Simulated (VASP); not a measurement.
# WSeS in VASP: single point with r2SCAN+rVV10

Aim: the single point of WSeS with r2SCAN+rVV10.

Program: VASP 6.6.1. These are calculated values, not measurements. Logs are shortened: lines on timing, memory, paths and dates and some standing lists are left out, and cuts for length are marked.

## Step 1: The cell of the first run

The cell holds a slab with vacuum, 3 atoms: a = 3.202 Å, b = 3.202 Å, c = 24.540 Å, α = 90.00°, β = 90.00°, γ = 120.00°.

## Step 2: Single point, r2SCAN+rVV10

POSCAR reads:

```
WSeS
1.0
    3.2015142429      0.0000000000      0.0000000000
   -1.6007571215      2.7725926649      0.0000000000
    0.0000000000      0.0000000000     24.5400000000
S W Se
1 1 1
Direct
    0.3333333333      0.6666666667      0.5616358485
    0.0000000000      0.0000000000      0.6244268819
    0.3333333333      0.6666666667      0.6940790151
```

INCAR.step1 reads:

```
SYSTEM = WSeS
  PREC = Accurate
  ENCUT = 440
  ISMEAR = 0
  SIGMA = 0.04
  LREAL = .FALSE.
  LASPH = .TRUE.
  NELM = 120
  LDIPOL = .TRUE.
  IDIPOL = 3
  DIPOL = 0.5 0.5 0.627
  NBANDS = 20
  GGA = PE
  ALGO = Normal
  EDIFF = 1E-5
  LWAVE = .TRUE.
  LCHARG = .FALSE.
  GGA_COMPAT = .FALSE.
  NELMDL = -8
```

INCAR.step2 reads:

```
SYSTEM = WSeS
  PREC = Accurate
  ENCUT = 440
  EDIFF = 1E-6
  ISMEAR = 0
  SIGMA = 0.04
  LREAL = .FALSE.
  LASPH = .TRUE.
  NELM = 120
  ALGO = Normal
  ISIF = 2
  LWAVE = .FALSE.
  LCHARG = .FALSE.
  LDIPOL = .TRUE.
  IDIPOL = 3
  DIPOL = 0.5 0.5 0.627
  METAGGA = R2SCAN
  LMIXTAU = .TRUE.
  LUSE_VDW = .TRUE.
  IVDW_NL = 2
  BPARAM = 11.95
  CPARAM = 0.0093
  NBANDS = 20
  ISTART = 1
  GGA_COMPAT = .FALSE.
```

KPOINTS reads:

```
Automatic mesh
0
G
  12 12 1
  0 0 0
```

Potentials or basis: VASP PAW PBE potentials, release 64 (S, W_sv, Se).

On the command line:

```sh
$ cat potpaw_PBE.64/S/POTCAR potpaw_PBE.64/W_sv/POTCAR potpaw_PBE.64/Se/POTCAR > POTCAR
$ cp INCAR.step1 INCAR
$ mpirun -np 1 vasp_std > vasp.out
$ cp INCAR.step2 INCAR
$ mpirun -np 1 vasp_std > vasp.out
```

OUTCAR:

```text
SYSTEM = WSeS
   PREC = Accurate
   ENCUT = 440
   EDIFF = 1E-6
   ISMEAR = 0
   LREAL = .FALSE.
   LASPH = .TRUE.
   NELM = 120
   ISIF = 2
   METAGGA = R2SCAN
   IVDW_NL = 2
   BPARAM = 11.95
   ISTART = 1

 ion  position               nearest neighbor table
   1  0.333  0.667  0.562-   2 2.41   2 2.41   2 2.41
   2  0.000  0.000  0.624-   1 2.41   1 2.41   1 2.41   3 2.52   3 2.52   3 2.52
   3  0.333  0.667  0.694-   2 2.52   2 2.52   2 2.52

  LATTYP: Found a hexagonal cell.
 ALAT       =     3.2015142429
 C/A-ratio  =     7.6651228569

  Lattice vectors:

 A1 = (   3.2015142429,   0.0000000000,   0.0000000000)
 A2 = (  -1.6007571215,   2.7725926649,   0.0000000000)
 A3 = (   0.0000000000,   0.0000000000,  24.5400000000)

Analysis of symmetry for initial positions (statically):
=====================================================================
 Subroutine PRICEL returns:
 Original cell was already a primitive cell.

 Routine SETGRP: Setting up the symmetry group for a
 hexagonal supercell.

 Subroutine GETGRP returns: Found  6 space group operations
 (whereof  6 operations were pure point group operations)
 out of a pool of 24 trial point group operations.

The static configuration has the point symmetry C_3v.

Analysis of symmetry for dynamics (positions and initial velocities):
=====================================================================
 Subroutine PRICEL returns:
 Original cell was already a primitive cell.

 Routine SETGRP: Setting up the symmetry group for a
 hexagonal supercell.

 Subroutine GETGRP returns: Found  6 space group operations
 (whereof  6 operations were pure point group operations)
 out of a pool of 24 trial point group operations.

The dynamic configuration has the point symmetry C_3v.

 Subroutine INISYM returns: Found  6 space group operations
 (whereof  6 operations are pure point group operations),
 and found     1 'primitive' translations

----------------------------------------------------------------------------------------

                                     Primitive cell

  volume of cell :     217.8292

  direct lattice vectors                    reciprocal lattice vectors
     3.201514243  0.000000000  0.000000000     0.312352195  0.180336624  0.000000000
    -1.600757122  2.772592665  0.000000000     0.000000000  0.360673247  0.000000000
     0.000000000  0.000000000 24.540000000     0.000000000  0.000000000  0.040749796

  length of vectors
     3.201514243  3.201514243 24.540000000     0.360673247  0.360673247  0.040749796

  position of ions in fractional coordinates (direct lattice)
     0.333333333  0.666666667  0.561635849
     0.000000000  0.000000000  0.624426882
     0.333333333  0.666666667  0.694079015

  ion indices of the primitive-cell ions
   primitive index   ion index
                 1           1
                 2           2
                 3           3

----------------------------------------------------------------------------------------

 KPOINTS: Automatic mesh

Automatic generation of k-mesh.
 Grid dimensions read from file:
 generate k-points for:   12   12    1

 Generating k-lattice:

  Cartesian coordinates                     Fractional coordinates (reciprocal lattice)
     0.026029350  0.015028052  0.000000000     0.083333333  0.000000000  0.000000000
     0.000000000  0.030056104  0.000000000     0.000000000  0.083333333  0.000000000
     0.000000000  0.000000000  0.040749796     0.000000000  0.000000000  1.000000000

  Length of vectors
     0.030056104  0.030056104  0.040749796

  Shift w.r.t. Gamma in fractional coordinates (k-lattice)
     0.000000000  0.000000000  0.000000000

 Subroutine IBZKPT returns following result:
 ===========================================

 Found     19 irreducible k-points:

 Following reciprocal coordinates:
            Coordinates               Weight
  0.000000  0.000000  0.000000      1.000000
  0.083333  0.000000  0.000000      6.000000
  0.166667  0.000000  0.000000      6.000000
  0.250000  0.000000  0.000000      6.000000
  0.333333  0.000000  0.000000      6.000000
  0.416667  0.000000  0.000000      6.000000
[... 11 lines left out ...]
  0.333333  0.250000  0.000000     12.000000
  0.333333  0.333333  0.000000      2.000000
   k-points           NKPTS =     19   k-points in BZ     NKDIM =     19   number of bands    NBANDS=     20
   number of dos      NEDOS =    301   number of ions     NIONS =      3
   total plane-waves  NPLWV =  96768
   dimension x,y,z NGX =    24 NGY =   24 NGZ =  168
   dimension x,y,z NGXF=    48 NGYF=   48 NGZF=  336
   ions per type =               1   1   1
   NGX,Y,Z   is equivalent  to a cutoff of  12.46, 12.46, 11.38 a.u.
   NGXF,Y,Z  is equivalent  to a cutoff of  24.93, 24.93, 22.76 a.u.
 SYSTEM =  WSeS
   PREC   = accura    normal or accurate (medium, high low for compatibility)
   ISTART =      1    job   : 0-new  1-cont  2-samecut
   ICHARG =      0    charge: 1-file 2-atom 10-const
   ISPIN  =      1    spin polarized calculation?
   LNONCOLLINEAR =      F non collinear calculations
   LSORBIT =      F    spin-orbit coupling
   LASPH  =      T    aspherical Exc in radial PAW
   ENCUT  =  440.0 eV  32.34 Ry    5.69 a.u.   5.48  5.48 41.97*2*pi/ulx,y,z
   NELM   =    120;   NELMIN=  2; NELMDL=  0     # of ELM steps
   EDIFF  = 0.1E-05   stopping-criterion for ELM
   LREAL  =      F    real-space projection
   EDIFFG = 0.1E-04   stopping-criterion for IOM
   NSW    =      0    number of steps for IOM
   IBRION =     -1    ionic relax: 0-MD 1-quasi-New 2-CG
   NFREE  =      0    steps in history (QN), initial steepest desc. (CG)
   ISIF   =      2    stress and relaxation
   ISYM   =      2    0-nonsym 1-usesym 2-fastsym
   POTIM  = 0.5000    time-step for ionic-motion
   TEBEG  =    0.0;   TEEND  =   0.0 temperature during run
   PSTRESS=    0.0 pullay stress
   NELECT =      26.0000    total number of electrons
   NUPDOWN=      -1.0000    fix difference up-down
   EMIN   =  10.00;   EMAX   =-10.00  energy-range for DOS
   EFERMI =   0.00;   METHOD = LEGACY
   ISMEAR =     0;   SIGMA  =   0.04  broadening in eV -4-tet -1-fermi 0-gaus
   EFERMI_NEDOS =   21; number of points for ismear=-14 and -15
   IALGO  =     38    algorithm
   IMIX   =      4    mixing-type and parameters
     AMIX     =   0.40;   BMIX     =  1.00
     AMIX_MAG =   1.60;   BMIX_MAG =  1.00
  volume/ion in A,a.u.               =      72.61       489.99
  Fermi-wavevector in a.u.,A,eV,Ry     =   0.806047  1.523209  8.839874  0.649712
  Thomas-Fermi vector in A             =   1.914407
   LORBIT       =      0    0 simple, 1 ext, 2 COOP (PROOUT), +10 PAW based schemes
   METAGGA = R2SCAN    functional components
   LHFCALC =     F    Hartree Fock is set to
   AEXX    =    0.0000 exact exchange contribution
   IVDW_NL    =     2    kernel type
   BPARAM     =11.9500
   IVDW    =     0    specifies the selected vdW correction
   LEPSILON=     F    determine dielectric tensor
   LRPA    =     F    only Hartree local field effects (RPA)
 non-spin polarized calculation
 Gauss-broadening in eV      SIGMA  =   0.04
  energy-cutoff  :      440.00
  volume of cell :      217.83
 maximum number of plane-waves:      4655
 NGX is ok and might be reduce to    24
   NGX = 11   NGY = 11   NGZ = 83

 number of electron      26.0000005 magnetization

 dipolmoment           0.000000      0.000000     -0.034217 electrons x Angstroem

 Free energy of the ion-electron system (eV)
  ---------------------------------------------------
  ext. energy  EPLUGINS =         0.00000000
  ---------------------------------------------------
  free energy    TOTEN  =       -75.18187017 eV

  energy without entropy =      -75.18187017  energy(sigma->0) =      -75.18187017

 E-fermi :  -2.2596     XC(G=0):  -3.2981

 val. band max:       -2.5305606656   @ k =   0.3333   0.3333   0.0000
 cond. band min:      -0.5602088471   @ k =   0.1667   0.1667   0.0000
 fundamental gap:      1.9703518184
 Fermi energy:        -2.2595961936

 k-point     1 :       0.0000    0.0000    0.0000
  band No.  band energies     occupation
      1     -78.4177      2.00000
      2     -42.0396      2.00000
      3     -41.8578      2.00000
      4     -41.8578      2.00000
      5     -18.1323      2.00000
      6     -16.5393      2.00000
[... 12 lines left out ...]
     19       3.1728      0.00000
     20       3.2975      0.00000

 k-point     2 :       0.0833    0.0000    0.0000
  band No.  band energies     occupation
      1     -78.4166      2.00000
      2     -42.0353      2.00000
      3     -41.8807      2.00000
      4     -41.8631      2.00000
      5     -18.0128      2.00000
      6     -16.4861      2.00000
[... 12 lines left out ...]
     19       3.3869      0.00000
     20       3.4662      0.00000

 k-point     3 :       0.1667    0.0000    0.0000
  band No.  band energies     occupation
      1     -78.4133      2.00000
      2     -42.0235      2.00000
      3     -41.9429      2.00000
      4     -41.8776      2.00000
      5     -17.6703      2.00000
      6     -16.3351      2.00000
[... 12 lines left out ...]
     19       3.8132      0.00000
     20       3.9006      0.00000

 k-point     4 :       0.2500    0.0000    0.0000
  band No.  band energies     occupation
      1     -78.4089      2.00000
      2     -42.0268      2.00000
      3     -42.0072      2.00000
      4     -41.8973      2.00000
      5     -17.1551      2.00000
      6     -16.1127      2.00000
[... 314 lines left out ...]
 k-point    18 :       0.3333    0.2500    0.0000
  band No.  band energies     occupation
      1     -78.3985      2.00000
      2     -42.1335      2.00000
      3     -42.0336      2.00000
      4     -41.9688      2.00000
      5     -15.5902      2.00000
      6     -15.4547      2.00000
[... 12 lines left out ...]
     19       5.4126      0.00000
     20       6.8797      0.00000

 k-point    19 :       0.3333    0.3333    0.0000
  band No.  band energies     occupation
      1     -78.3979      2.00000
      2     -42.1067      2.00000
      3     -42.0744      2.00000
      4     -41.9666      2.00000
      5     -15.4855      2.00000
      6     -15.4061      2.00000
[... 12 lines left out ...]
     19       4.7389      0.00000
     20       7.1933      0.00000

------------------------ aborting loop because EDIFF is reached ----------------------------------------

 vacuum level on the upper side and lower side of the slab       (xc-potential included)        -0.316         0.366

  FORCE on cell =-STRESS in cart. coord.  units (eV):
  Direction    XX          YY          ZZ          XY          YZ          ZX
  --------------------------------------------------------------------------------------
  -------------------------------------------------------------------------------------
  Total        1.1974700      1.1974700      0.1783075     -0.0000000      0.0000000      0.0000000
  in kB        8.8076320      8.8076320      1.3114873     -0.0000000      0.0000000      0.0000000
  external PRESSURE =       6.3089171 kB  Pullay stress =       0.0000000 kB

 VOLUME and BASIS-vectors are now :
 -----------------------------------------------------------------------------
  energy-cutoff  :      440.00
  volume of cell :      217.83
      direct lattice vectors                 reciprocal lattice vectors
     3.201514243  0.000000000  0.000000000     0.312352195  0.180336624  0.000000000
    -1.600757122  2.772592665  0.000000000     0.000000000  0.360673247  0.000000000
     0.000000000  0.000000000 24.540000000     0.000000000  0.000000000  0.040749796

 POSITION                                       TOTAL-FORCE (eV/Angst)
 -----------------------------------------------------------------------------------
     -0.00000      1.84840     13.78254         0.000000      0.000000     -0.039874
      0.00000      0.00000     15.32344        -0.000000     -0.000000     -0.043511
     -0.00000      1.84840     17.03270        -0.000000     -0.000000      0.083385
 -----------------------------------------------------------------------------------
    total drift:                                0.000001     -0.000001      0.000722

  FREE ENERGIE OF THE ION-ELECTRON SYSTEM (eV)
  ---------------------------------------------------
  free  energy   TOTEN  =       -75.1818701709 eV

  energy  without entropy=      -75.1818701709  energy(sigma->0) =      -75.18187017

 vacuum level on the upper side and lower side of the slab         2.764         3.461
```

It took 5.4 min on 1 thread of Intel Xeon 6975P-C (Granite Rapids), shared host; peak memory 0.7 GiB.

Results:

```yaml
Free_energy: -75.1819 eV
Largest_force: 0.083 eV/Å
Band_gap_on_the_k_mesh: 1.97 eV (least direct gap 2.00 eV)
```

Forces on the atoms (eV/Å):
```
S    0.000  0.000 -0.040
W    0.000  0.000 -0.044
Se   0.000  0.000  0.083
```

Levels at points of the mesh, in eV from the valence-band top:
| k point | band 9 | band 10 | band 11 | band 12 | band 13 | band 14 | band 15 | band 16 | band 17 | band 18 |
| --- | --- | --- | --- | --- | --- | --- | --- | --- | --- | --- |
| (0.00, 0.00, 0.00) | -2.81 | -2.48 | -1.29 | -1.29 | -0.18 | 3.21 | 3.21 | 3.46 | 3.46 | 5.01 |
| (0.50, 0.00, 0.00) | -4.53 | -3.39 | -2.36 | -1.04 | -1.01 | 2.98 | 3.27 | 4.26 | 4.93 | 5.37 |

Caveat: the PAW data sets were made with another functional, which shifts forces and pressure a little; spin-orbit coupling is left out, which moves the levels of the heavy elements.
